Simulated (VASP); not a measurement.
Wanted: the native input for a VASP 6.6.1 run.

| Item | Value |
| --- | --- |
| Task | single point |
| Functional | LDA |
| Potentials or basis | VASP PAW LDA potentials, release 64 (O, H, Mg, Cl) |
| Cutoff | 520 eV |
| k mesh | 1 × 1 × 1 |
| Occupations | fermi-dirac, width 0.05 eV |
| Spin | no spin polarisation |
| Dipole correction | no |
| Further INCAR settings | ALGO = Normal; EDIFF = 1e-06; NBANDS = 48 |

The structure of MgH12Cl2O6 lies in POSCAR:

```
MgH12Cl2O6
1.0
    6.2658270000      0.0000000000      0.0000000000
    0.0000000000      6.2658270000      0.0000000000
    0.0000000000      0.0000000000      6.2658270000
O H Mg Cl
6 12 1 2
Direct
    1.0800489704      0.2429048871      0.7275336520
    0.6487890585      0.8162689458      0.0991409434
    0.1008805382      0.4988487553      0.1690439267
    0.5392584251      0.4788194759     -0.1257615316
    0.2215350025      0.9380405811      0.9661773298
    0.3505044107      0.7732099849      0.4304459731
    0.9361892692      0.2689349706      0.6905552930
    1.1064620839      0.1091954821      0.7966546156
    0.6182902911      0.8165881375     -0.0519324903
    0.6157367575      0.9671668241      0.1755873566
    0.1628516076      0.4131777018      0.2844955662
    0.0769571199      0.4227055742      0.0244022058
    0.6214183698      0.3813702485     -0.2263228780
    0.4379469781      0.4171995173     -0.0121931231
    0.2885014221      0.9483983519      1.1079942041
    0.1156271949      0.8121354133      0.9740932841
    0.2578111397      0.8241689405      0.5481000353
    0.2414366053      0.7819079588      0.3091212062
    0.6342339168      0.6048044416      0.3504884511
    0.5857008181      0.2663495178      0.4250197141
    0.8132845034     -0.2522412445      0.6525395610
```

These files were run (other wordings do the same):

INCAR

```
ALGO     = Normal         # electronic algorithm
EDIFF    = 1E-6           # SCF threshold, eV
ENCUT    = 520            # plane-wave cutoff, eV
GGA_COMPAT= False        
ISIF     = 2              # what is computed and relaxed
ISMEAR   = -1             # smearing method
LASPH    = True           # aspherical terms in the spheres
LCHARG   = False          # write CHGCAR
LREAL    = False          # projectors in reciprocal space
LWAVE    = False          # write WAVECAR
NBANDS   = 48             # bands
NELM     = 120            # most SCF steps
PREC     = Accurate       # precision mode
SIGMA    = 0.05           # smearing width, eV
```

KPOINTS

```
k-points
0
Gamma
  1 1 1
```

Potentials or basis: VASP PAW LDA potentials, release 64 (O, H, Mg, Cl).

Launch:

```sh
$ cat potpaw_LDA.64/O/POTCAR potpaw_LDA.64/H/POTCAR potpaw_LDA.64/Mg/POTCAR potpaw_LDA.64/Cl/POTCAR > POTCAR
$ mpirun -np 1 vasp_gam > vasp.out
```

Results of the run:

- Pressure: -3.5 GPa
- Largest force: 4.536 eV/Å

Caveat: the k points lie up to 1.00 Å⁻¹ apart, too coarse for converged energies, forces and pressures; the atoms stand as in a frame of molecular dynamics.

It took 28 s on 1 thread of Intel(R) Xeon(R) Processor (Emerald Rapids), with other jobs on the host, peak memory 0.25 GiB.
